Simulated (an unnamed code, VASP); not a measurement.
Two plane-wave programs on SiB

```
Si B
1.0
     3.18856    0.00000    0.00000
    -1.59428    2.76137    0.00000
     0.00000    0.00000    2.46604
Si B
1 1
Direct
  0.00000 0.00000 0.00000
  0.33333 0.66667 0.50000
```

Change from the starting cell: species swapped into the BIr type (P-6m2, No. 187).

Alike in both runs: functional PBE; k mesh 7 × 7 × 7; occupations gaussian, width 0.2 eV; no spin polarisation.

The unnamed code relaxed the structure, and its values are those at the end. VASP's run is a single point on that final structure, the one shown.

|  | VASP | unnamed code |
| --- | --- | --- |
| version | VASP 6.6.1 | unnamed code |
| potentials or method | VASP PAW PBE potentials, release 64 (Si, B) | scalar-relativistic, plane waves, PAW |
| plane-wave cutoff (eV) | 500 | 420 |
| valence electrons in the cell | 7 | 7 |

|  | VASP | unnamed code | unnamed code less VASP |
| --- | --- | --- | --- |
| gap on the k mesh at the Fermi level (eV) | none | none | - |
| pressure (GPa) | -0.4 | -0.4 | +0.08 |

A gap of «none» marks a metal or a gap that the smearing closes. The functional is the same, so the differences come from potentials, cutoffs and numerics.

The k mesh is coarse, so the values compare programs but aren't converged.

Cost of the runs:

|  | unnamed code | VASP |
| --- | --- | --- |
| wall time | 3.9 s | not given |
| run on | 1 thread | 1 core |
| processor | Intel Xeon Platinum 8375C (Ice Lake) | Intel Xeon 8259CL |
| launch command | `dft run input.yaml --threads 1 --pin off --max-ram 2560MiB --backend cpu --events-out ev --progress --plain --runs-dir out` | `mpirun -np 1 vasp_std > vasp.out` |

Each run was timed once on a shared host, so it is rough. The unnamed code's time covers its whole relaxation, of 5 steps. The unnamed code was a development build.
